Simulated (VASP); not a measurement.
A run of VASP 6.6.1:

Contents of INCAR:

```
SYSTEM = Mo3HS6
PREC     = Accurate       ! precision mode
ENCUT    = 400            ! plane-wave cutoff, eV
EDIFF    = 1E-6           ! SCF threshold, eV
ISMEAR   = 0              ! smearing method
SIGMA    = 0.1            ! smearing width, eV
LREAL    = .False.        ! projectors in reciprocal space
LASPH    = .True.         ! aspherical terms in the spheres
NELM     = 120            ! most SCF steps
ALGO     = Normal         ! electronic algorithm
ISIF     = 2              ! what is computed and relaxed
LWAVE    = .False.        ! write WAVECAR
LCHARG   = .False.        ! write CHGCAR
LDIPOL   = .True.       
IDIPOL   = 3            
DIPOL    = 0.5 0.5 0.463
GGA      = PS             ! functional
NBANDS   = 50             ! bands
GGA_COMPAT= .False.      
NELMDL   = -8
```

Contents of KPOINTS:

```
Automatic mesh
0
Gamma
  10 5 1
  0 0 0
```

The input POSCAR:

```
Mo3HS6
1.0
    3.1204068985      0.0000000000      0.0000000000
   -1.5602034492      6.1523257957      0.0000000000
    0.0000000000      0.0000000000     25.6597815141
S Mo H
6 3 1
Direct
    0.8927216587      0.7854433174      0.3312576919
    0.1715891272      0.3431782543      0.3824398182
    0.4248770516      0.8497541032      0.4354374436
    0.7047428115      0.4094654124      0.4861970894
    0.9628665561      0.9257405526      0.5411345583
    0.1730160878      0.3460381128      0.6172031673
    0.5321553930      0.0643107859      0.3568487551
    0.0634283179      0.1268429315      0.4560351157
    0.6028601598      0.2057221030      0.5588565878
    0.1730160878      0.6793714461      0.4672097742
```

Potentials or basis: VASP PAW PBE potentials, release 64 (S, Mo_sv, H).

The run is started by

```bash
$ cat potpaw_PBE.64/S/POTCAR potpaw_PBE.64/Mo_sv/POTCAR potpaw_PBE.64/H/POTCAR > POTCAR
$ mpirun -np 1 vasp_std > vasp.out
```

Hardware: 1 thread of Oxide Virtual Turin-like Processor, on a shared host.

Question: Estimate the wall time of this run.

Answer: Run time: 25 min on 1 thread of Oxide Virtual Turin-like Processor, with other jobs on the host, peak memory 0.54 GiB. Counts: scf iterations 33, k points 26.
